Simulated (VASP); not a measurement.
# Si6O11 (a cell with a defect) in VASP: a series of runs

The runs below take Si6O11 (a cell with a defect) through single point, with LDA.

All numbers are computed with VASP 6.6.1; they aren't measurements. Logs are shortened: lines on timing, memory, paths and dates and some standing lists are left out, and cuts for length are marked.

**1. The cell of the first run**

The cell holds a defect, 17 atoms: a = 4.867 Å, b = 5.365 Å, c = 8.429 Å, α = 90.00°, β = 90.00°, γ = 90.00°.

**2. Single point, LDA**

The input, INCAR:

```
ALGO = Normal
EDIFF = 1E-6
ENCUT = 520
ISIF = 2
ISMEAR = 0
LASPH = T
LCHARG = F
LREAL = Auto
LWAVE = F
NBANDS = 59
NELECT = 88.0
NELM = 100
PREC = Accurate
SIGMA = 0.05
```

The input, KPOINTS:

```
k-points
0
Gamma
  4 4 2
```

The input, POSCAR:

```
Si6O11
1.0
   -2.4333868794      4.2147497096      0.0000000000
    0.0000000000      0.0000000000      5.3651521237
    7.3001606382      4.2147497096      0.0000000000
Si O
6 11
Direct
    0.7676536602      0.3333333333      0.2323463398
    0.2676536602      0.3333333333      0.7323463398
    0.4646926795      0.6666666667      0.0000000000
    0.9646926795      0.6666666667      0.5000000000
    0.2676536602      0.0000000000      0.2676536602
    0.7676536602      0.0000000000      0.7676536602
    0.0706884960      0.2213245393      0.2055640003
    0.5706884960      0.2213245393      0.7055640003
    0.7730017524      0.5546578727      0.3618737519
    0.2730017524      0.5546578727      0.8618737519
    0.6563097516      0.8879912060      0.9325622479
    0.1394448883      0.8298394913      0.2759337749
    0.7730017524      0.7786754607      0.6381262481
    0.6563097516      0.4453421273      0.0674377521
    0.1563097516      0.4453421273      0.5674377521
    0.5706884960      0.1120087940      0.2944359997
    0.0706884960      0.1120087940      0.7944359997
```

Potentials or basis: VASP PAW LDA potentials, release 64 (Si, O).

Started as:

```bash
> cat potpaw_LDA.64/Si/POTCAR potpaw_LDA.64/O/POTCAR > POTCAR
> mpirun -np 1 vasp_std > vasp.out
```

OUTCAR:

```text
EDIFF = 1E-6
   ENCUT = 520
   ISIF = 2
   ISMEAR = 0
   LASPH = T
   LREAL = Auto
   NELECT = 88.0
   NELM = 100
   PREC = Accurate

 ion  position               nearest neighbor table
   1  0.768  0.333  0.232-   7 1.61  14 1.61  16 1.61   9 1.61   5 3.03   5 3.03   4 3.03   3 3.03

   2  0.268  0.333  0.732-   8 1.61  15 1.61  17 1.61  10 1.61   6 3.03   6 3.03   3 3.03   4 3.03

   3  0.465  0.667  0.000-  10 1.61  11 1.61  14 1.61   5 3.03   2 3.03   6 3.03   1 3.03
   4  0.965  0.667  0.500-  13 1.61   9 1.61  15 1.61  12 2.25   6 3.03   1 3.03   5 3.03   2 3.03

   5  0.268  0.000  0.268-  12 1.11  16 1.61   7 1.61   3 3.03   1 3.03   1 3.03   4 3.03
   6  0.768  0.000  0.768-  17 1.61  11 1.61   8 1.61  13 1.61   4 3.03   2 3.03   2 3.03   3 3.03

   7  0.071  0.221  0.206-   1 1.61   5 1.61
   8  0.571  0.221  0.706-   2 1.61   6 1.61
   9  0.773  0.555  0.362-   4 1.61   1 1.61
  10  0.273  0.555  0.862-   3 1.61   2 1.61
  11  0.656  0.888  0.933-   6 1.61   3 1.61
  12  0.139  0.830  0.276-   5 1.11   4 2.25
  13  0.773  0.779  0.638-   4 1.61   6 1.61
  14  0.656  0.445  0.067-   1 1.61   3 1.61
  15  0.156  0.445  0.567-   2 1.61   4 1.61
  16  0.571  0.112  0.294-   5 1.61   1 1.61
  17  0.071  0.112  0.794-   6 1.61   2 1.61

 -----------------------------------------------------------------------------
|                                                                             |
|           W    W    AA    RRRRR   N    N  II  N    N   GGGG   !!!           |
|           W    W   A  A   R    R  NN   N  II  NN   N  G    G  !!!           |
|           W    W  A    A  R    R  N N  N  II  N N  N  G       !!!           |
|           W WW W  AAAAAA  RRRRR   N  N N  II  N  N N  G  GGG   !            |
|           WW  WW  A    A  R   R   N   NN  II  N   NN  G    G                |
|           W    W  A    A  R    R  N    N  II  N    N   GGGG   !!!           |
|                                                                             |
|     The distance between some ions is very small. Please check the          |
|     nearest-neighbor list in the OUTCAR file.                               |
|     I HOPE YOU KNOW WHAT YOU ARE DOING!                                     |
|                                                                             |
 -----------------------------------------------------------------------------

  LATTYP: Found a simple orthorhombic cell.
 ALAT       =     4.8667737588
 B/A-ratio  =     1.1024042599
 C/A-ratio  =     1.7320508076

  Lattice vectors:

 A1 = (  -2.4333868794,   4.2147497096,   0.0000000000)
 A2 = (   0.0000000000,   0.0000000000,   5.3651521237)
 A3 = (   7.3001606382,   4.2147497096,   0.0000000000)

Analysis of symmetry for initial positions (statically):
=====================================================================
 Subroutine PRICEL returns:
 Original cell was already a primitive cell.

 Routine SETGRP: Setting up the symmetry group for a
 simple orthorhombic supercell.

 Subroutine GETGRP returns: Found  1 space group operations
 (whereof  1 operations were pure point group operations)
 out of a pool of  8 trial point group operations.

The static configuration has the point symmetry C_1 .

Analysis of symmetry for dynamics (positions and initial velocities):
=====================================================================
 Subroutine PRICEL returns:
 Original cell was already a primitive cell.

 Routine SETGRP: Setting up the symmetry group for a
 simple orthorhombic supercell.

 Subroutine GETGRP returns: Found  1 space group operations
 (whereof  1 operations were pure point group operations)
 out of a pool of  8 trial point group operations.

The dynamic configuration has the point symmetry C_1 .

 Subroutine INISYM returns: Found  1 space group operations
 (whereof  1 operations are pure point group operations),
 and found     1 'primitive' translations

----------------------------------------------------------------------------------------

                                     Primitive cell

  volume of cell :     220.1025

  direct lattice vectors                    reciprocal lattice vectors
    -2.433386879  4.214749710  0.000000000    -0.102737465  0.177946510  0.000000000
     0.000000000  0.000000000  5.365152124     0.000000000  0.000000000  0.186388005
     7.300160638  4.214749710  0.000000000     0.102737465  0.059315503  0.000000000

[... 48 lines left out ...]
 generate k-points for:    4    4    2

 Generating k-lattice:

  Cartesian coordinates                     Fractional coordinates (reciprocal lattice)
    -0.025684366  0.044486627  0.000000000     0.250000000  0.000000000  0.000000000
     0.000000000  0.000000000  0.046597001     0.000000000  0.250000000  0.000000000
     0.051368733  0.029657752  0.000000000    -0.000000000  0.000000000  0.500000000

  Length of vectors
     0.051368733  0.046597001  0.059315503

  Shift w.r.t. Gamma in fractional coordinates (k-lattice)
     0.000000000  0.000000000  0.000000000

 Subroutine IBZKPT returns following result:
 ===========================================

 Found     20 irreducible k-points:

 Following reciprocal coordinates:
            Coordinates               Weight
  0.000000  0.000000  0.000000      1.000000
  0.250000  0.000000  0.000000      2.000000
  0.500000  0.000000  0.000000      1.000000
  0.000000  0.250000  0.000000      2.000000
  0.250000  0.250000  0.000000      2.000000
  0.250000 -0.250000  0.000000      2.000000
[... 12 lines left out ...]
  0.250000  0.500000  0.500000      2.000000
  0.500000  0.500000  0.500000      1.000000
   k-points           NKPTS =     20   k-points in BZ     NKDIM =     20   number of bands    NBANDS=     59
   number of dos      NEDOS =    301   number of ions     NIONS =     17
   total plane-waves  NPLWV =  92160
   dimension x,y,z NGX =    36 NGY =   40 NGZ =   64
   dimension x,y,z NGXF=    72 NGYF=   80 NGZF=  128
   ions per type =               6  11
   NGX,Y,Z   is equivalent  to a cutoff of  12.30, 12.39, 12.62 a.u.
   NGXF,Y,Z  is equivalent  to a cutoff of  24.59, 24.79, 25.24 a.u.
 SYSTEM =  unknown system
   PREC   = accura    normal or accurate (medium, high low for compatibility)
   ISTART =      0    job   : 0-new  1-cont  2-samecut
   ICHARG =      2    charge: 1-file 2-atom 10-const
   ISPIN  =      1    spin polarized calculation?
   LNONCOLLINEAR =      F non collinear calculations
   LSORBIT =      F    spin-orbit coupling
   LASPH  =      T    aspherical Exc in radial PAW
   ENCUT  =  520.0 eV  38.22 Ry    6.18 a.u.   9.05  9.98 15.67*2*pi/ulx,y,z
   NELM   =    100;   NELMIN=  2; NELMDL= -5     # of ELM steps
   EDIFF  = 0.1E-05   stopping-criterion for ELM
   LREAL  =      T    real-space projection
   EDIFFG = 0.1E-04   stopping-criterion for IOM
   NSW    =      0    number of steps for IOM
   IBRION =     -1    ionic relax: 0-MD 1-quasi-New 2-CG
   NFREE  =      0    steps in history (QN), initial steepest desc. (CG)
   ISIF   =      2    stress and relaxation
   ISYM   =      2    0-nonsym 1-usesym 2-fastsym
   POTIM  = 0.5000    time-step for ionic-motion
   TEBEG  =    0.0;   TEEND  =   0.0 temperature during run
   PSTRESS=    0.0 pullay stress
   NELECT =      88.0000    total number of electrons
   NUPDOWN=      -1.0000    fix difference up-down
   EMIN   =  10.00;   EMAX   =-10.00  energy-range for DOS
   EFERMI =   0.00;   METHOD = LEGACY
   ISMEAR =     0;   SIGMA  =   0.05  broadening in eV -4-tet -1-fermi 0-gaus
   EFERMI_NEDOS =   21; number of points for ismear=-14 and -15
   IALGO  =     38    algorithm
   IMIX   =      4    mixing-type and parameters
     AMIX     =   0.40;   BMIX     =  1.00
     AMIX_MAG =   1.60;   BMIX_MAG =  1.00
  volume/ion in A,a.u.               =      12.95        87.37
  Fermi-wavevector in a.u.,A,eV,Ry     =   1.206037  2.279080 19.790026  1.454526
  Thomas-Fermi vector in A             =   2.341716
   LORBIT       =      0    0 simple, 1 ext, 2 COOP (PROOUT), +10 PAW based schemes
   GGA     = CA    functional components
   LHFCALC =     F    Hartree Fock is set to
   AEXX    =    0.0000 exact exchange contribution
   IVDW    =     0    specifies the selected vdW correction
   LEPSILON=     F    determine dielectric tensor
   LRPA    =     F    only Hartree local field effects (RPA)
 non-spin polarized calculation
 Gauss-broadening in eV      SIGMA  =   0.05
  energy-cutoff  :      520.00
  volume of cell :      220.10
 maximum number of plane-waves:      5960
   NGX = 19   NGY = 19   NGZ = 31

 number of electron      88.0000003 magnetization

 Free energy of the ion-electron system (eV)
  ---------------------------------------------------
  ext. energy  EPLUGINS =         0.00000000
  ---------------------------------------------------
  free energy    TOTEN  =      -134.93187254 eV

  energy without entropy =     -134.93187254  energy(sigma->0) =     -134.93187254

 E-fermi :   1.3857     XC(G=0):  -9.5586

 val. band max:        1.1005267366   @ k =   0.0000   0.5000   0.5000
 cond. band min:       2.2042590545   @ k =   0.0000   0.0000   0.0000
 fundamental gap:      1.1037323179
 Fermi energy:         1.3857304688

 k-point     1 :       0.0000    0.0000    0.0000
  band No.  band energies     occupation
      1     -18.8212      2.00000
      2     -18.0893      2.00000
      3     -17.5218      2.00000
      4     -17.1706      2.00000
      5     -16.9324      2.00000
      6     -16.7009      2.00000
[... 1169 lines left out ...]
     55      10.8124      0.00000
     56      11.0034      0.00000
 [bands above 56 left out]

------------------------ aborting loop because EDIFF is reached ----------------------------------------

  FORCE on cell =-STRESS in cart. coord.  units (eV):
  Direction    XX          YY          ZZ          XY          YZ          ZX
  --------------------------------------------------------------------------------------
  -------------------------------------------------------------------------------------
  Total      -14.4131663     -4.6144392     38.7074261    -10.9770157     28.5628860    -22.4249999
  in kB     -104.9167904    -33.5895763    281.7603597    -79.9042509    207.9158923   -163.2367914
  external PRESSURE =      47.7513310 kB  Pullay stress =       0.0000000 kB

 VOLUME and BASIS-vectors are now :
 -----------------------------------------------------------------------------
  energy-cutoff  :      520.00
  volume of cell :      220.10
      direct lattice vectors                 reciprocal lattice vectors
    -2.433386879  4.214749710  0.000000000    -0.102737465  0.177946510  0.000000000
     0.000000000  0.000000000  5.365152124     0.000000000  0.000000000  0.186388005
     7.300160638  4.214749710  0.000000000     0.102737465  0.059315503  0.000000000

 POSITION                                       TOTAL-FORCE (eV/Angst)
 -----------------------------------------------------------------------------------
     -0.17183      4.21475      1.78838         0.168988      1.325895      0.308788
      4.69494      4.21475      1.78838         0.217899      0.589919     -0.993540
     -1.13078      1.95856      3.57677        -4.164367      0.024103     -2.106981
      1.30261      6.17331      3.57677         0.122773     -2.071449     -3.183469
      1.30261      2.25619      0.00000       -23.366283     30.060602     60.368978
      3.73600      6.47094      0.00000        -0.258489      0.022470      1.881932
[... 9 lines left out ...]
      0.76072      3.64628      0.60094         0.598103     -0.976779     -1.606103
      5.62750      3.64628      0.60094        -0.050379     -0.075876     -0.242678
 -----------------------------------------------------------------------------------
    total drift:                               -0.007060     -0.024284     -0.007718

  FREE ENERGIE OF THE ION-ELECTRON SYSTEM (eV)
  ---------------------------------------------------
  free  energy   TOTEN  =      -134.9318725445 eV

  energy  without entropy=     -134.9318725445  energy(sigma->0) =     -134.93187254
```

Wall time 5.4 min (1 thread of Intel Xeon Platinum 8375C at 2.90GHz (Ice Lake), shared host); peak memory 0.31 GiB.

Results:

| Item | Value |
| --- | --- |
| Free energy | -134.9319 eV |
| Largest force | 71.373 eV/Å |

Forces on the atoms (eV/Å):
```
Si    0.169   1.326   0.309
Si    0.218   0.590  -0.994
Si   -4.164   0.024  -2.107
Si    0.123  -2.071  -3.183
Si  -23.366  30.061  60.369
Si   -0.258   0.022   1.882
O    -0.529   0.258   1.479
O     0.025  -0.104   0.003
O     0.850  -0.214  -0.028
O     1.516   0.829   1.524
O     2.447  -0.110  -0.763
O    24.462 -28.089 -59.352
O    -1.685   0.188   0.113
O     0.629  -1.094   1.217
O    -0.984  -0.563   1.379
O     0.598  -0.977  -1.606
O    -0.050  -0.076  -0.243
```

Caveat: the cell carries a net charge on a neutralising background, which shifts energy and pressure; the cell differs from its parent crystal (atoms taken out, atom 12 moved 0.500 of the way to it and -0.375 Å across, host rigid); the cell is charged against a uniform background, so pressure and absolute levels hang on convention; atoms lie so close that the PAW spheres overlap strongly, which falsifies energies and pressures.

**3. Single point, LDA**

The input, INCAR:

```
PREC = Accurate ; ENCUT = 520
EDIFF = 1E-6 ; ISMEAR = 0
SIGMA = 0.05 ; LREAL = Auto
LASPH = T ; NELM = 60
ALGO = Normal ; ISIF = 2
LWAVE = F ; LCHARG = F
NBANDS = 59 ; NELECT = 88.0
```

The input, KPOINTS:

```
regular mesh
0
Gamma
  4 4 2
```

Changes to POSCAR since step 2:

```diff
@@ -19,3 +19,3 @@
     0.6563097516      0.8879912060      0.9325622479
-    0.1394448883      0.8298394913      0.2759337749
+    0.3441099038      0.8106628531      0.2242825455
     0.7730017524      0.7786754607      0.6381262481
```

Potentials or basis: VASP PAW LDA potentials, release 64 (Si, O).

Started as:

```bash
> cat potpaw_LDA.64/Si/POTCAR potpaw_LDA.64/O/POTCAR > POTCAR
> mpirun -np 1 vasp_std > vasp.out
```

Wall time 8 min (1 thread of AMD EPYC 7R43 (Zen 3), shared host); peak memory 0.27 GiB.

The run converged. Its results:

```yaml
Free_energy: -136.8205 eV
Largest_force: 61.035 eV/Å
```

Forces on the atoms (eV/Å):
```
Si    0.065  -1.471  -0.224
Si    0.832   1.315  -0.796
Si   -0.706   1.221  -0.877
Si    2.730  -1.304  -3.539
Si   21.933  -5.335  53.344
Si    0.733   0.280   1.757
O     0.447   0.942  -1.279
O    -0.215  -0.220   0.022
O     0.145   1.287   1.550
O     1.240   0.513   1.176
O     1.537  -0.248  -0.497
O   -26.407   2.229 -54.982
O    -1.877   0.019  -0.101
O     0.359  -0.229   0.414
O    -1.318  -0.915   1.365
O     0.813   2.056   2.802
O    -0.310  -0.140  -0.135
```

Levels at points of the mesh, in eV from the Fermi level:
| k point | band 41 | band 42 | band 43 | band 44 | band 45 | band 46 | band 47 | band 48 |
| --- | --- | --- | --- | --- | --- | --- | --- | --- |
| (0.00, 0.00, 0.00) | -0.99 | -0.60 | -0.52 | -0.21 | 0.17 | 3.99 | 4.94 | 6.32 |
| (0.50, 0.00, 0.00) | -0.93 | -0.90 | -0.53 | -0.32 | 0.48 | 4.14 | 5.06 | 6.44 |
| (0.00, 0.50, 0.00) | -0.91 | -0.75 | -0.62 | -0.18 | 0.53 | 4.14 | 4.55 | 6.82 |
| (0.50, 0.50, 0.00) | -0.95 | -0.86 | -0.78 | -0.70 | 0.48 | 4.15 | 4.85 | 6.88 |
| (0.00, 0.00, 0.50) | -0.98 | -0.57 | -0.54 | -0.21 | 0.35 | 3.76 | 5.07 | 6.22 |
| (0.50, 0.00, 0.50) | -0.97 | -0.88 | -0.52 | -0.34 | 0.42 | 4.24 | 5.01 | 6.46 |
| (0.00, 0.50, 0.50) | -0.95 | -0.73 | -0.68 | -0.18 | 0.58 | 4.08 | 4.62 | 6.76 |
| (0.50, 0.50, 0.50) | -0.96 | -0.82 | -0.74 | -0.59 | 0.39 | 4.15 | 4.94 | 6.90 |

Caveat: the cell carries a net charge on a neutralising background, which shifts energy and pressure; the cell differs from its parent crystal (atoms taken out, atom 12 moved 0.250 of the way to it and +0.500 Å across, host rigid); the cell is charged against a uniform background, so pressure and absolute levels hang on convention; atoms lie so close that the PAW spheres overlap strongly, which falsifies energies and pressures.
